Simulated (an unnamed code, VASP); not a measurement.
## Two plane-wave programs on Na2S

POSCAR

```
Na2S
1.0
    0.0000000000      3.2119835300      3.2119835300
    3.2119835300      0.0000000000      3.2119835300
    3.2119835300      3.2119835300      0.0000000000
Na S
2 1
Direct
    0.2500000000      0.2500000000      0.2500000000
    0.7500000000      0.7500000000      0.7500000000
    0.0000000000      0.0000000000      0.0000000000
```

INCAR.step1

```
SYSTEM = Na2S
PREC     = Accurate       ! precision mode
ENCUT    = 500            ! plane-wave cutoff, eV
ISMEAR   = -1             ! smearing method
SIGMA    = 0.02           ! smearing width, eV
LREAL    = .False.        ! projectors in reciprocal space
LASPH    = .True.         ! aspherical terms in the spheres
NELM     = 120            ! most SCF steps
GGA      = PE             ! functional
ALGO     = Normal         ! electronic algorithm
EDIFF    = 1E-5           ! SCF threshold, eV
LWAVE    = .True.         ! write WAVECAR
LCHARG   = .False.        ! write CHGCAR
GGA_COMPAT= .False.      
IBRION   = 2              ! ionic algorithm
EDIFFG   = -0.01          ! ionic threshold
NELMIN   = 4            
NSW      = 100            ! ionic steps
```

Contents of INCAR.step2:

```
SYSTEM = Na2S
PREC     = Accurate       ! precision mode
ENCUT    = 500            ! plane-wave cutoff, eV
EDIFF    = 1E-7           ! SCF threshold, eV
ISMEAR   = -1             ! smearing method
SIGMA    = 0.02           ! smearing width, eV
LREAL    = .False.        ! projectors in reciprocal space
LASPH    = .True.         ! aspherical terms in the spheres
NELM     = 120            ! most SCF steps
ALGO     = Normal         ! electronic algorithm
ISIF     = 2              ! what is computed and relaxed
LWAVE    = .False.        ! write WAVECAR
LCHARG   = .False.        ! write CHGCAR
METAGGA  = R2SCAN         ! meta-GGA
LMIXTAU  = .True.       
IBRION   = 2              ! ionic algorithm
NSW      = 50             ! ionic steps
EDIFFG   = -0.01          ! ionic threshold
ISTART   = 1            
GGA_COMPAT= .False.      
NELMIN   = 4
```

File KPOINTS:

```
regular mesh
0
Gamma
  8 8 8
  0 0 0
```

Input for the unnamed code:

```yaml
crystal:
  lattice:
    - [0.0, 3.21198353, 3.21198353]
    - [3.21198353, 0.0, 3.21198353]
    - [3.21198353, 3.21198353, 0.0]
  atoms:
    - { symbol: Na, position: [0.25, 0.25, 0.25] }
    - { symbol: Na, position: [0.75, 0.75, 0.75] }
    - { symbol: S, position: [0.0, 0.0, 0.0] }
  symmetry: { tolerance: 0.0003 }
hamiltonian:
  xc: r2scan
  pseudopotentials: { kind: paw, paw: { folder: soft_1 } }
basis:
  ecutwfc: 500
magnetization:
  spin_polarized: false
scf:
  occupations: { method: fermi_dirac, width: 0.02 }
kpoints:
  mp_grid: { grid: [8, 8, 8], shift: [0, 0, 0] }
  band_path:
    path:
      - [0.0, 0.0, 0.0]
      - [0.5, 0.0, 0.5]
      - [0.625, 0.25, 0.625]
      - [0.375, 0.375, 0.75]
      - [0.0, 0.0, 0.0]
      - [0.5, 0.5, 0.5]
      - [0.5, 0.25, 0.75]
      - [0.5, 0.0, 0.5]
    npoints: 10
output:
  forces: true
  stress: true
  eigenvalues: true
  write_potential: true
  elf: true
  volumetric_format: npy
  dos: { e_range: [-12, 8], de: 0.05 }
relax:
  max_steps: 30
```

Alike in both runs: task relaxation of the atoms; functional r2SCAN; k mesh 8 × 8 × 8; occupations fermi-dirac, width 0.02 eV; no spin polarisation.

|  | VASP | unnamed code |
| --- | --- | --- |
| version | VASP 6.6.1 | unnamed code |
| potentials or method | VASP PAW PBE potentials, release 64 (Na_pv, S) | PAW plane waves |
| plane-wave cutoff (eV) | 500 | 500 |
| valence electrons in the cell | 20 | 24 |

```csv
,VASP,unnamed code,unnamed code less VASP
"gap on the k mesh at the Fermi level, each at its own relaxed structure (eV)",3.26,3.23,-0.024
```

VASP's potentials were made for PBE, not for r2SCAN. VASP's potentials hold 20 valence electrons a cell and the unnamed code's 24, so a difference there can come from the potentials and not from the codes. The unnamed code's warnings: stress scf threshold loose.

Noted on VASP's run: the relaxation stopped at its first step, so nothing moved.

How long it took:

|  | unnamed code | VASP |
| --- | --- | --- |
| wall time | 7.8 s | not given |
| run on | 2 threads | 1 core |
| processor | Arm Neoverse V1 | AMD EPYC 9R45 (Zen 5) |
| launch command | `dft run input.yaml --threads 2 --pin off --max-ram 5632MiB --backend cpu --events-out ev --progress --plain --runs-dir out` | `mpirun -np 1 vasp_std > vasp.out` |

Each run was timed once on a shared host, so it is rough. The unnamed code's time covers its whole relaxation. The unnamed code was a development build.
